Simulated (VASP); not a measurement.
## MgS: relaxation of cell and atoms with PBE

MgS:

```
Mg S
1.0
     6.86191    0.00000    0.00000
     0.00000    6.86191    0.00000
     0.00000    0.00000    4.09246
Mg S
4 4
Direct
  0.67395 0.67395 0.00000
  0.82605 0.17395 0.50000
  0.32605 0.32605 0.00000
  0.17395 0.82605 0.50000
  0.81162 0.81162 0.50000
  0.68838 0.31162 0.00000
  0.18838 0.18838 0.50000
  0.31162 0.68838 0.00000
```

The cell was generated, and may not be a known phase.

```yaml
Program: VASP 6.6.1
Task: relaxation of cell and atoms
Functional: PBE
Potentials_or_basis: VASP PAW PBE potentials, release 64 (Mg, S)
Cutoff: 600 eV
k_mesh: 4 × 4 × 6
Occupations: gaussian, width 0.02 eV
Spin: no spin polarisation
Dipole_correction: no
Further_INCAR_settings: ALGO = Normal; EDIFF = 1e-06; IBRION = 2; EDIFFG = -0.01; NSW = 100; ISIF = 3
```

```json
{
 "Relaxed volume": "24.06 Å³/atom",
 "Relaxed cell": "a = 6.869 Å, b = 6.869 Å, c = 4.079 Å, α = 90.00°, β = 90.00°, γ = 90.00°",
 "Space group after relaxing (to 0.1 Å)": "P4_2/mnm (No. 136)",
 "Energy gained by relaxing": "0.1 meV/atom",
 "Ionic steps": "5",
 "Pressure after relaxing": "0.0 GPa",
 "Largest force after relaxing": "0.004 eV/Å",
 "Band gap on the k mesh": "3.36 eV"
}
```

Forces in eV/Å, atoms in the order of the input:
```
Mg  -0.002 -0.002  0.000
Mg   0.002 -0.002  0.000
Mg   0.002  0.002  0.000
Mg  -0.002  0.002  0.000
S    0.003  0.003  0.000
S   -0.003  0.003  0.000
S   -0.003 -0.003  0.000
S    0.003 -0.003  0.000
```

The path:
| step | energy change (eV) | largest force (eV/Å) | pressure (GPa) | volume (Å³) |
| --- | --- | --- | --- | --- |
| 1 | 0.0000 | 0.0465 | -0.10 | 192.70 |
| 2 | -0.0006 | 0.0195 | 0.01 | 192.28 |
| 3 | -0.0006 | 0.0147 | 0.03 | 192.21 |
| 4 | -0.0008 | 0.0118 | 0.02 | 192.27 |
| 5 | -0.0011 | 0.0043 | 0.00 | 192.47 |

Final structure:
```xyz
8
Lattice="6.8687 0.0000 0.0000 0.0000 6.8687 0.0000 0.0000 0.0000 4.0795" Properties=species:S:1:pos:R:3 pbc="T T T"
Mg    4.6240    4.6240    0.0000
Mg    5.6790    1.1897    2.0397
Mg    2.2447    2.2447    0.0000
Mg    1.1897    5.6790    2.0397
S     5.5774    5.5774    2.0397
S     4.7257    2.1431    0.0000
S     1.2913    1.2913    2.0397
S     2.1431    4.7257    0.0000
```

Levels at points of the mesh, in eV from the valence-band top:
```csv
k point,band 12,band 13,band 14,band 15,band 16,band 17,band 18,band 19,band 20,band 21
"(0.00, 0.00, 0.00)",-0.55,-0.28,-0.06,-0.06,0.00,3.36,4.74,5.03,5.03,5.61
"(0.50, 0.00, 0.00)",-0.93,-0.40,-0.40,-0.35,-0.35,4.81,4.81,5.09,5.09,6.22
"(0.50, 0.50, 0.00)",-0.76,-0.60,-0.60,-0.56,-0.56,4.94,4.94,5.58,5.58,6.13
"(0.00, 0.00, 0.50)",-1.10,-0.90,-0.90,-0.84,-0.84,5.16,5.16,6.62,6.63,6.65
"(0.50, 0.00, 0.50)",-1.09,-0.74,-0.74,-0.43,-0.43,5.07,5.07,5.48,5.48,5.88
"(0.50, 0.50, 0.50)",-0.79,-0.66,-0.66,-0.51,-0.51,4.51,4.51,4.88,4.88,6.32
```

Wall time 4.5 min on 1 thread of Intel(R) Xeon(R) Platinum 8259CL CPU @ 2.50GHz (Skylake/Cascade Lake), with other jobs on the host, peak memory 0.39 GiB.
